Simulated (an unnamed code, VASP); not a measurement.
**One calculation of Cu, two programs**

```
Cu
1.0
     0.00000    0.00000    4.14961
     3.78644    2.18610    0.00000
    -3.78644    2.18610    0.00000
Cu
6
Direct
  0.25000 0.33333 0.33333
  0.25000 0.66667 0.00000
  0.25000 0.00000 0.66667
  0.75000 0.33333 0.00000
  0.75000 0.66667 0.66667
  0.75000 0.00000 0.33333
```

Alike in both runs: functional r2SCAN; k mesh 8 × 12 × 12; occupations gaussian, width 0.1 eV; no spin polarisation.

The unnamed code relaxed the structure, and its values are those at the end. VASP's run is a single point on that final structure, the one shown.

|  | VASP | unnamed code |
| --- | --- | --- |
| version | VASP 6.6.1 | unnamed code |
| potentials or method | VASP PAW PBE potentials, release 64 (Cu) | scalar-relativistic, plane waves, PAW |
| plane-wave cutoff (eV) | 520 | 500 |
| valence electrons in the cell | 66 | 114 |

VASP gave:

* gap on the k mesh at the Fermi level (eV): none
* pressure (GPa): 0.7

Task: What did the unnamed code give for the same quantities?

Result: gap on the k mesh at the Fermi level (eV): none; pressure (GPa): 0.0.

VASP's potentials were made for PBE, not for r2SCAN. A gap of «none» marks a metal or a gap that the smearing closes. VASP's potentials hold 66 valence electrons a cell and the unnamed code's 114, so a difference there can come from the potentials and not from the codes.

Cost of the runs:

- unnamed code: 103 s of wall time on 1 thread of an Intel Xeon 6975P-C (Granite Rapids), started by `dft run input.yaml --threads 1 --pin off --max-ram 2560MiB --backend cpu --events-out ev --progress --plain --runs-dir out`.

Each run was timed once on a shared host, so it is rough. The unnamed code's time covers its whole relaxation, of 4 steps. The unnamed code was a development build. These times show the scale of the cost.
